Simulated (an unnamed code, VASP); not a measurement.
**Sn: VASP beside the unnamed code**

POSCAR

```
Sn
1.0
    0.0000000000      3.2840539893      3.2840539893
    3.2840539893      0.0000000000      3.2840539893
    3.2840539893      3.2840539893      0.0000000000
Sn
2
Direct
    0.5000000000      0.5000000000      0.5000000000
    0.7500000000      0.7500000000      0.7500000000
```

INCAR.step1

```
SYSTEM = Sn
ALGO     = Normal         ! electronic algorithm
EDIFF    = 1E-4           ! SCF threshold, eV
ENCUT    = 520            ! plane-wave cutoff, eV
GGA      = PE             ! functional
ISMEAR   = -1             ! smearing method
LASPH    = .TRUE.         ! aspherical terms in the spheres
LCHARG   = .FALSE.        ! write CHGCAR
LREAL    = .FALSE.        ! projectors in reciprocal space
LWAVE    = .TRUE.         ! write WAVECAR
NBANDS   = 21             ! bands
NELM     = 100            ! most SCF steps
PREC     = Accurate       ! precision mode
SIGMA    = 0.1            ! smearing width, eV
```

The input INCAR.step2:

```
SYSTEM = Sn
ALGO     = Normal         ! electronic algorithm
EDIFF    = 1E-7           ! SCF threshold, eV
ENCUT    = 520            ! plane-wave cutoff, eV
ISIF     = 2              ! what is computed and relaxed
ISMEAR   = -1             ! smearing method
ISTART   = 1            
LASPH    = .TRUE.         ! aspherical terms in the spheres
LCHARG   = .TRUE.         ! write CHGCAR
LELF     = .TRUE.         ! ELF
LMIXTAU  = .TRUE.       
LREAL    = .FALSE.        ! projectors in reciprocal space
LVHAR    = .TRUE.       
LWAVE    = .FALSE.        ! write WAVECAR
METAGGA  = R2SCAN         ! meta-GGA
NBANDS   = 21             ! bands
NELM     = 100            ! most SCF steps
PREC     = Accurate       ! precision mode
SIGMA    = 0.1            ! smearing width, eV
```

Contents of KPOINTS:

```
k-points
0
G
  14 14 14
  0 0 0
```

Input for the unnamed code:

```yaml
crystal:
  lattice:
    - [0.0, 3.2840539893, 3.2840539893]
    - [3.2840539893, 0.0, 3.2840539893]
    - [3.2840539893, 3.2840539893, 0.0]
  atoms:
    - { symbol: Sn, position: [0.5, 0.5, 0.5] }
    - { symbol: Sn, position: [0.75, 0.75, 0.75] }
hamiltonian:
  xc: r2scan
  pseudopotentials:
    kind: paw
    paw:
      Sn: "pseudopotentials/Sn.paw"
basis:
  ecutwfc: 500
  fft_grid_basis: typed
kpoints:
  mp_grid: { grid: [14, 14, 14], shift: [0, 0, 0] }
magnetization:
  spin_polarized: false
scf:
  occupations: { method: fermi_dirac, width: 0.1 }
  lower_state_search: "off"
output:
  stress: true
```

Alike in both runs: task single point; functional r2SCAN; k mesh 14 × 14 × 14; occupations fermi-dirac, width 0.1 eV; no spin polarisation.

|  | VASP | unnamed code |
| --- | --- | --- |
| version | VASP 6.6.1 | unnamed code |
| potentials or method | VASP PAW PBE potentials, release 64 (Sn_d) | plane waves (500 eV) with PAW, scalar-relativistic |
| plane-wave cutoff (eV) | 520 | 500 |
| valence electrons in the cell | 28 | 28 |

```csv
,VASP,unnamed code,unnamed code less VASP
pressure (GPa),0.0,0.0,+0.03
```

VASP's potentials were made for PBE, not for r2SCAN. With one functional, cell and mesh, what is left measures potentials, basis and numerics.

How long it took:

|  | VASP | unnamed code |
| --- | --- | --- |
| wall time | not given | 9.2 s |
| run on | 1 core | 2 threads |
| processor | Intel Xeon Platinum 8259CL (Skylake/Cascade Lake) | Arm Neoverse V1 |
| launch command | `mpirun -np 1 vasp_std > vasp.out` | `dft run input.yaml --threads 2 --pin off --max-ram 5120MiB --backend cpu --events-out ev --progress --plain --runs-dir out` |

Each time is that of a single run on a shared host, so it is rough. A run may also have computed things that aren't shown. The unnamed code was a development build.
